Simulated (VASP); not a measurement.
Write the native input for VASP 6.6.1 that does the following.

| Item | Value |
| --- | --- |
| Task | relaxation of cell and atoms |
| Functional | PBE |
| Potentials or basis | VASP PAW PBE potentials, release 64 (Nd_3, Al, O), 4f in core |
| Cutoff | 600 eV |
| k mesh | 6 × 6 × 6 |
| Occupations | gaussian, width 0.1 eV |
| Spin | no spin polarisation |
| Dipole correction | no |
| Mended | yes |
| Further INCAR settings | ALGO = Normal; EDIFF = 1e-07; IBRION = 2; EDIFFG = -0.01; NSW = 100; ISIF = 3 |

The structure of Nd2AlO lies in POSCAR:

```
Nd2AlO
1.0
    0.0000000000      5.1624487578      5.1624487578
    5.1624487578      0.0000000000      5.1624487578
    5.1624487578      5.1624487578      0.0000000000
Nd Al O
4 2 2
Direct
    0.6250000000      0.6250000000      0.6250000000
    0.6250000000      0.6250000000      0.1250000000
    0.6250000000      0.1250000000      0.6250000000
    0.1250000000      0.6250000000      0.6250000000
    0.2500000000      0.2500000000      0.2500000000
    0.0000000000      0.0000000000      0.0000000000
    0.7500000000      0.7500000000      0.7500000000
    0.5000000000      0.5000000000      0.5000000000
```

The cell was built from a structure type or drawn by symmetry, and may not be a known phase.

One way to write it, as run:

INCAR

```
ALGO = Normal
EDIFF = 1E-7
EDIFFG = -0.01
ENCUT = 600
GGA = PE
GGA_COMPAT = False
IBRION = 2
ISIF = 3
ISMEAR = 0
LASPH = True
LCHARG = False
LMAXMIX = 6
LREAL = False
LWAVE = False
NELM = 200
NELMIN = 4
NSW = 100
PREC = Accurate
SIGMA = 0.1
```

KPOINTS

```
k-points
0
Gamma
  6 6 6
```

Potentials or basis: VASP PAW PBE potentials, release 64 (Nd_3, Al, O), 4f in core.

Run with:

```console
$ cat potpaw_PBE.64/Nd_3/POTCAR potpaw_PBE.64/Al/POTCAR potpaw_PBE.64/O/POTCAR > POTCAR
$ mpirun -np 1 vasp_std > vasp.out
```

Results of the run:

```yaml
Relaxed_volume: 34.71 Å³/atom
Relaxed_cell: a = 7.323 Å, b = 7.323 Å, c = 7.323 Å, α = 60.00°, β = 60.00°, γ = 60.00°
Space_group_after_relaxing_to_0.1_Å: Fd-3m (No. 227)
Energy_gained_by_relaxing: 0.4 meV/atom
Ionic_steps: 3
Pressure_after_relaxing: 0.0 GPa
Band_gap_on_the_k_mesh: zero (bands 31 and 32 overlap by 0.33 eV)
```

Caveat: spin-orbit coupling is left out, which moves the levels of the heavy elements; the 4f electrons are frozen in the core, so they carry no moment and show no levels; the run has no spin polarisation.

Run time: 8 min on 1 thread of Intel(R) Xeon(R) 6975P-C (Granite Rapids) (shared host), peak memory 0.65 GiB.
